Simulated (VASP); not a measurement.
# GaWSe2N (an interface model) in VASP: single point with PBEsol+D4

Aim: the single point of GaWSe2N (an interface model) with PBEsol+D4.

All numbers are computed with VASP 6.6.1; they aren't measurements. Logs are shortened: lines on timing, memory, paths and dates and some standing lists are left out, and cuts for length are marked.

## (1) The cell of the first run

The cell holds layers of an interface, 5 atoms: a = 3.250 Å, b = 3.250 Å, c = 21.560 Å, α = 90.00°, β = 90.00°, γ = 120.00°.

## (2) Single point, PBEsol+D4

Input file INCAR:

```
PREC     = Accurate       # precision mode
ENCUT    = 520            # plane-wave cutoff, eV
EDIFF    = 1E-6           # SCF threshold, eV
ISMEAR   = 0              # smearing method
SIGMA    = 0.04           # smearing width, eV
LREAL    = F              # projectors in reciprocal space
LASPH    = T              # aspherical terms in the spheres
NELM     = 120            # most SCF steps
ALGO     = Normal         # electronic algorithm
ISIF     = 2              # what is computed and relaxed
LWAVE    = F              # write WAVECAR
LCHARG   = F              # write CHGCAR
LDIPOL   = T            
IDIPOL   = 3            
DIPOL    = 0.5 0.5 0.516
GGA      = PS             # functional
IVDW     = 13             # dispersion correction
NBANDS   = 30             # bands
GGA_COMPAT= F            
NELMDL   = -8
```

Input file KPOINTS:

```
regular mesh
0
Gamma
  12 12 1
```

Input file POSCAR:

```
GaWSe2N
1.0
    3.2499138918      0.0000000000      0.0000000000
   -1.6249569459      2.8145079904      0.0000000000
    0.0000000000      0.0000000000     21.5600000000
Se W Ga N
2 1 1 1
Direct
    0.6666666667      0.3333333333      0.3509665288
    0.6666666667      0.3333333333      0.5065886026
    0.3333333333      0.6666666667      0.4288265717
    0.3333333333      0.6666666667      0.6471793456
    0.0000000000      0.0000000000      0.6480716042
```

Potentials or basis: VASP PAW PBE potentials, release 64 (Se, W_sv, Ga_d, N).

Run with:

```
$ cat potpaw_PBE.64/Se/POTCAR potpaw_PBE.64/W_sv/POTCAR potpaw_PBE.64/Ga_d/POTCAR potpaw_PBE.64/N/POTCAR > POTCAR
$ mpirun -np 1 vasp_std > vasp.out
```

OUTCAR:

```text
PREC = Accurate
   ENCUT = 520
   EDIFF = 1E-6
   ISMEAR = 0
   LREAL = F
   LASPH = T
   NELM = 120
   ISIF = 2
   GGA = PS
   IVDW = 13
   NELMDL = -8

 ion  position               nearest neighbor table
   1  0.667  0.333  0.351-   3 2.52   3 2.52   3 2.52
   2  0.667  0.333  0.507-   3 2.52   3 2.52   3 2.52
   3  0.333  0.667  0.429-   2 2.52   2 2.52   2 2.52   1 2.52   1 2.52   1 2.52
   4  0.333  0.667  0.647-   5 1.88   5 1.88   5 1.88
   5  0.000  0.000  0.648-   4 1.88   4 1.88   4 1.88

  LATTYP: Found a hexagonal cell.
 ALAT       =     3.2499138918
 C/A-ratio  =     6.6340219211

  Lattice vectors:

 A1 = (   3.2499138918,   0.0000000000,   0.0000000000)
 A2 = (  -1.6249569459,   2.8145079904,   0.0000000000)
 A3 = (   0.0000000000,   0.0000000000,  21.5600000000)

Analysis of symmetry for initial positions (statically):
=====================================================================
 Subroutine PRICEL returns:
 Original cell was already a primitive cell.

 Routine SETGRP: Setting up the symmetry group for a
 hexagonal supercell.

 Subroutine GETGRP returns: Found  6 space group operations
 (whereof  6 operations were pure point group operations)
 out of a pool of 24 trial point group operations.

The static configuration has the point symmetry C_3v.

Analysis of symmetry for dynamics (positions and initial velocities):
=====================================================================
 Subroutine PRICEL returns:
 Original cell was already a primitive cell.

 Routine SETGRP: Setting up the symmetry group for a
 hexagonal supercell.

 Subroutine GETGRP returns: Found  6 space group operations
 (whereof  6 operations were pure point group operations)
 out of a pool of 24 trial point group operations.

The dynamic configuration has the point symmetry C_3v.

 Subroutine INISYM returns: Found  6 space group operations
 (whereof  6 operations are pure point group operations),
 and found     1 'primitive' translations

----------------------------------------------------------------------------------------

                                     Primitive cell

  volume of cell :     197.2073

  direct lattice vectors                    reciprocal lattice vectors
     3.249913892  0.000000000  0.000000000     0.307700460  0.177650944  0.000000000
    -1.624956946  2.814507990  0.000000000     0.000000000  0.355301887  0.000000000
     0.000000000  0.000000000 21.560000000     0.000000000  0.000000000  0.046382189

  length of vectors
     3.249913892  3.249913892 21.560000000     0.355301887  0.355301887  0.046382189

  position of ions in fractional coordinates (direct lattice)
     0.666666667  0.333333333  0.350966529
     0.666666667  0.333333333  0.506588603
     0.333333333  0.666666667  0.428826572
     0.333333333  0.666666667  0.647179346
     0.000000000  0.000000000  0.648071604

  ion indices of the primitive-cell ions
   primitive index   ion index
                 1           1
                 2           2
                 3           3
                 4           4
                 5           5

----------------------------------------------------------------------------------------

 KPOINTS: regular mesh

Automatic generation of k-mesh.
 Grid dimensions read from file:
 generate k-points for:   12   12    1

 Generating k-lattice:

  Cartesian coordinates                     Fractional coordinates (reciprocal lattice)
     0.025641705  0.014804245  0.000000000     0.083333333 -0.000000000  0.000000000
     0.000000000  0.029608491  0.000000000     0.000000000  0.083333333  0.000000000
     0.000000000  0.000000000  0.046382189     0.000000000  0.000000000  1.000000000

  Length of vectors
     0.029608491  0.029608491  0.046382189

  Shift w.r.t. Gamma in fractional coordinates (k-lattice)
     0.000000000  0.000000000  0.000000000

 Subroutine IBZKPT returns following result:
 ===========================================

 Found     19 irreducible k-points:

 Following reciprocal coordinates:
            Coordinates               Weight
  0.000000  0.000000  0.000000      1.000000
  0.083333  0.000000  0.000000      6.000000
  0.166667  0.000000  0.000000      6.000000
  0.250000 -0.000000  0.000000      6.000000
  0.333333 -0.000000  0.000000      6.000000
  0.416667 -0.000000  0.000000      6.000000
[... 11 lines left out ...]
  0.333333  0.250000  0.000000     12.000000
  0.333333  0.333333  0.000000      2.000000
   k-points           NKPTS =     19   k-points in BZ     NKDIM =     19   number of bands    NBANDS=     30
   number of dos      NEDOS =    301   number of ions     NIONS =      5
   total plane-waves  NPLWV =  92160
   dimension x,y,z NGX =    24 NGY =   24 NGZ =  160
   dimension x,y,z NGXF=    48 NGYF=   48 NGZF=  320
   ions per type =               2   1   1   1
   NGX,Y,Z   is equivalent  to a cutoff of  12.28, 12.28, 12.34 a.u.
   NGXF,Y,Z  is equivalent  to a cutoff of  24.55, 24.55, 24.67 a.u.
 SYSTEM =  unknown system
   PREC   = accura    normal or accurate (medium, high low for compatibility)
   ISTART =      0    job   : 0-new  1-cont  2-samecut
   ICHARG =      2    charge: 1-file 2-atom 10-const
   ISPIN  =      1    spin polarized calculation?
   LNONCOLLINEAR =      F non collinear calculations
   LSORBIT =      F    spin-orbit coupling
   LASPH  =      T    aspherical Exc in radial PAW
   ENCUT  =  520.0 eV  38.22 Ry    6.18 a.u.   6.04  6.04 40.09*2*pi/ulx,y,z
   NELM   =    120;   NELMIN=  2; NELMDL= -8     # of ELM steps
   EDIFF  = 0.1E-05   stopping-criterion for ELM
   LREAL  =      F    real-space projection
   EDIFFG = 0.1E-04   stopping-criterion for IOM
   NSW    =      0    number of steps for IOM
   IBRION =     -1    ionic relax: 0-MD 1-quasi-New 2-CG
   NFREE  =      0    steps in history (QN), initial steepest desc. (CG)
   ISIF   =      2    stress and relaxation
   ISYM   =      2    0-nonsym 1-usesym 2-fastsym
   POTIM  = 0.5000    time-step for ionic-motion
   TEBEG  =    0.0;   TEEND  =   0.0 temperature during run
   PSTRESS=    0.0 pullay stress
   NELECT =      44.0000    total number of electrons
   NUPDOWN=      -1.0000    fix difference up-down
   EMIN   =  10.00;   EMAX   =-10.00  energy-range for DOS
   EFERMI =   0.00;   METHOD = LEGACY
   ISMEAR =     0;   SIGMA  =   0.04  broadening in eV -4-tet -1-fermi 0-gaus
   EFERMI_NEDOS =   21; number of points for ismear=-14 and -15
   IALGO  =     38    algorithm
   IMIX   =      4    mixing-type and parameters
     AMIX     =   0.40;   BMIX     =  1.00
     AMIX_MAG =   1.60;   BMIX_MAG =  1.00
  volume/ion in A,a.u.               =      39.44       266.16
  Fermi-wavevector in a.u.,A,eV,Ry     =   0.992929  1.876363 13.414082  0.985907
  Thomas-Fermi vector in A             =   2.124775
   LORBIT       =      0    0 simple, 1 ext, 2 COOP (PROOUT), +10 PAW based schemes
   GGA     = PS    functional components
   LHFCALC =     F    Hartree Fock is set to
   AEXX    =    0.0000 exact exchange contribution
   IVDW    =    13    specifies the selected vdW correction
   LEPSILON=     F    determine dielectric tensor
   LRPA    =     F    only Hartree local field effects (RPA)
 non-spin polarized calculation
 Gauss-broadening in eV      SIGMA  =   0.04
  energy-cutoff  :      520.00
  volume of cell :      197.21
 maximum number of plane-waves:      5364
   NGX = 13   NGY = 13   NGZ = 81

 dipolmoment           0.000000      0.000000      0.001152 electrons x Angstroem

 number of electron      44.0000009 magnetization

 dipolmoment           0.000000      0.000000     -0.005652 electrons x Angstroem

 Free energy of the ion-electron system (eV)
  ---------------------------------------------------
  ext. energy  EPLUGINS =         0.00000000
  ---------------------------------------------------
  free energy    TOTEN  =       -35.47566383 eV

  energy without entropy =      -35.47566383  energy(sigma->0) =      -35.47566383

 E-fermi :  -0.1624     XC(G=0):  -5.3097

 val. band max:       -0.4458832487   @ k =   0.3333   0.3333   0.0000
 cond. band min:       1.2014279637   @ k =   0.1667   0.1667   0.0000
 fundamental gap:      1.6473112123
 Fermi energy:        -0.1623716610

 k-point     1 :       0.0000    0.0000    0.0000
  band No.  band energies     occupation
      1     -74.4138      2.00000
      2     -38.6996      2.00000
      3     -38.5248      2.00000
      4     -38.5248      2.00000
      5     -16.1206      2.00000
      6     -15.4944      2.00000
[... 22 lines left out ...]
     29       4.1771      0.00000
     30       4.9188      0.00000

 k-point     2 :       0.0833    0.0000    0.0000
  band No.  band energies     occupation
      1     -74.4130      2.00000
      2     -38.6961      2.00000
      3     -38.5430      2.00000
      4     -38.5290      2.00000
      5     -16.0696      2.00000
      6     -15.3850      2.00000
[... 22 lines left out ...]
     29       4.3541      0.00000
     30       5.3168      0.00000

 k-point     3 :       0.1667    0.0000    0.0000
  band No.  band energies     occupation
      1     -74.4107      2.00000
      2     -38.6865      2.00000
      3     -38.5927      2.00000
      4     -38.5406      2.00000
      5     -15.9354      2.00000
      6     -15.0699      2.00000
[... 22 lines left out ...]
     29       4.7650      0.00000
     30       5.6849      0.00000

 k-point     4 :       0.2500   -0.0000    0.0000
  band No.  band energies     occupation
      1     -74.4075      2.00000
      2     -38.6734      2.00000
      3     -38.6599      2.00000
      4     -38.5565      2.00000
      5     -15.7693      2.00000
      6     -14.5933      2.00000
[... 22 lines left out ...]
     29       5.3356      0.00000
     30       5.9858      0.00000

 k-point     5 :       0.3333   -0.0000    0.0000
  band No.  band energies     occupation
      1     -74.4044      2.00000
      2     -38.7262      2.00000
      3     -38.6602      2.00000
      4     -38.5722      2.00000
      5     -15.6307      2.00000
      6     -14.3513      2.00000
[... 22 lines left out ...]
     29       5.6800      0.00000
     30       6.1186      0.00000
[... 361 lines left out ...]
     29       5.4619      0.00000
     30       7.3684      0.00000

 k-point    17 :       0.2500    0.2500    0.0000
  band No.  band energies     occupation
      1     -74.4013      2.00000
      2     -38.7426      2.00000
      3     -38.6470      2.00000
      4     -38.6385      2.00000
      5     -15.4981      2.00000
      6     -14.3679      2.00000
[... 22 lines left out ...]
     29       6.1755      0.00000
     30       7.0061      0.00000

 k-point    18 :       0.3333    0.2500    0.0000
  band No.  band energies     occupation
      1     -74.4002      2.00000
      2     -38.7458      2.00000
      3     -38.6654      2.00000
      4     -38.6422      2.00000
      5     -15.4571      2.00000
      6     -14.3621      2.00000
[... 22 lines left out ...]
     29       6.0711      0.00000
     30       6.7850      0.00000

 k-point    19 :       0.3333    0.3333    0.0000
  band No.  band energies     occupation
      1     -74.3998      2.00000
      2     -38.7248      2.00000
      3     -38.6975      2.00000
      4     -38.6404      2.00000
      5     -15.4392      2.00000
      6     -14.3656      2.00000
[... 22 lines left out ...]
     29       6.1036      0.00000
     30       6.4203      0.00000

------------------------ aborting loop because EDIFF is reached ----------------------------------------

 vacuum level on the upper side and lower side of the slab       (xc-potential included)        -0.059         0.047

  DFT-D4 for vdW energy calculation

  Edisp (eV):   -0.97451

  FORCE on cell =-STRESS in cart. coord.  units (eV):
  Direction    XX          YY          ZZ          XY          YZ          ZX
  --------------------------------------------------------------------------------------
  -------------------------------------------------------------------------------------
  Total      -2.25166    -2.25166     0.16898     0.00000     0.00000     0.00000
  in kB     -18.29319   -18.29319     1.37289     0.00000     0.00000     0.00000
  external pressure =      -11.74 kB  Pullay stress =        0.00 kB

 VOLUME and BASIS-vectors are now :
 -----------------------------------------------------------------------------
  energy-cutoff  :      520.00
  volume of cell :      197.21
      direct lattice vectors                 reciprocal lattice vectors
     3.249913892  0.000000000  0.000000000     0.307700460  0.177650944  0.000000000
    -1.624956946  2.814507990  0.000000000     0.000000000  0.355301887  0.000000000
     0.000000000  0.000000000 21.560000000     0.000000000  0.000000000  0.046382189

 POSITION                                       TOTAL-FORCE (eV/Angst)
 -----------------------------------------------------------------------------------
      1.62496      0.93817      7.56684        -0.000000      0.000000     -0.056466
      1.62496      0.93817     10.92205        -0.000000      0.000000      0.058186
     -0.00000      1.87634      9.24550        -0.000000      0.000000     -0.001892
     -0.00000      1.87634     13.95319        -0.000000     -0.000000     -0.001932
      0.00000      0.00000     13.97242         0.000000     -0.000000      0.002105
 -----------------------------------------------------------------------------------
    total drift:                               -0.000005      0.000003     -0.000908

  FREE ENERGIE OF THE ION-ELECTRON SYSTEM (eV)
  ---------------------------------------------------
  free  energy   TOTEN  =       -36.4501732543 eV

  energy  without entropy=      -36.4501732543  energy(sigma->0) =      -36.45017325

 vacuum level on the upper side and lower side of the slab         4.516         4.625
```

It took 2.9 min on 1 thread of Intel Xeon (Emerald Rapids), shared host; peak memory 0.38 GiB.

Results:

| Property | Result |
| --- | --- |
| Free energy | -36.4502 eV |
| Largest force | 0.058 eV/Å |
| Band gap on the k mesh | 1.65 eV (least direct gap 1.71 eV) |
| Dispersion energy per atom | -0.195 eV |

Forces on the atoms (eV/Å):
```
Se   0.000  0.000 -0.056
Se   0.000  0.000  0.058
W    0.000  0.000 -0.002
Ga   0.000  0.000 -0.002
N    0.000  0.000  0.002
```

Levels at points of the mesh, in eV from the valence-band top:
| k point | band 18 | band 19 | band 20 | band 21 | band 22 | band 23 | band 24 | band 25 | band 26 | band 27 |
| --- | --- | --- | --- | --- | --- | --- | --- | --- | --- | --- |
| (0.00, 0.00, 0.00) | -1.19 | -1.19 | -0.95 | -0.95 | -0.46 | 1.92 | 3.05 | 3.05 | 3.23 | 3.23 |
| (0.50, 0.00, 0.00) | -2.65 | -2.40 | -1.20 | -0.87 | -0.81 | 2.56 | 2.76 | 3.19 | 4.17 | 4.47 |

Caveat: the PAW data sets were made with another functional, which shifts forces and pressure a little; spin-orbit coupling is left out, which moves the levels of the heavy elements.
